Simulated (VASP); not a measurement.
Write the native input for VASP 6.6.1 that does the following.

| Item | Value |
| --- | --- |
| Task | single point |
| Functional | PBEsol |
| Potentials or basis | VASP PAW PBE potentials, release 64 (Hf_pv, N) |
| Cutoff | 600 eV |
| k mesh | 16 × 16 × 16 |
| Occupations | gaussian, width 0.1 eV |
| Spin | no spin polarisation |
| Dipole correction | no |
| Further INCAR settings | ALGO = Normal; EDIFF = 1e-06; NBANDS = 14 |

The structure of HfN lies in POSCAR:

```
HfN
1.0
    0.0000000000      2.2508551714      2.2508551714
    2.2508551714      0.0000000000      2.2508551714
    2.2508551714      2.2508551714      0.0000000000
Hf N
1 1
Direct
    0.0000000000      0.0000000000      0.0000000000
    0.5000000000      0.5000000000      0.5000000000
```

These files were run (other wordings do the same):

INCAR

```
SYSTEM = HfN
ALGO = Normal
EDIFF = 1E-6
ENCUT = 600
GGA = PS
GGA_COMPAT = .False.
ISIF = 2
ISMEAR = 0
LASPH = .True.
LCHARG = .False.
LREAL = .False.
LWAVE = .False.
NBANDS = 14
NELM = 120
PREC = Accurate
SIGMA = 0.1
```

KPOINTS

```
k-points
0
Gamma
  16 16 16
  0 0 0
```

Potentials or basis: VASP PAW PBE potentials, release 64 (Hf_pv, N).

Launch:

```bash
$ cat potpaw_PBE.64/Hf_pv/POTCAR potpaw_PBE.64/N/POTCAR > POTCAR
$ mpirun -np 1 vasp_std > vasp.out
```

It gave:

```yaml
Pressure: -2.3 GPa
Band_gap_on_the_k_mesh: zero (an odd number of electrons rules out a gap without spin polarisation)
```

Caveat: the PAW data sets were made with another functional, which shifts forces and pressure a little; spin-orbit coupling is left out, which moves the levels of the heavy elements; an odd number of electrons without spin polarisation forces a metal; a magnetic or distorted state may lie lower.

Wall time 55 s on 1 thread of Intel(R) Xeon(R) Processor (Emerald Rapids), on a shared host, peak memory 0.21 GiB.
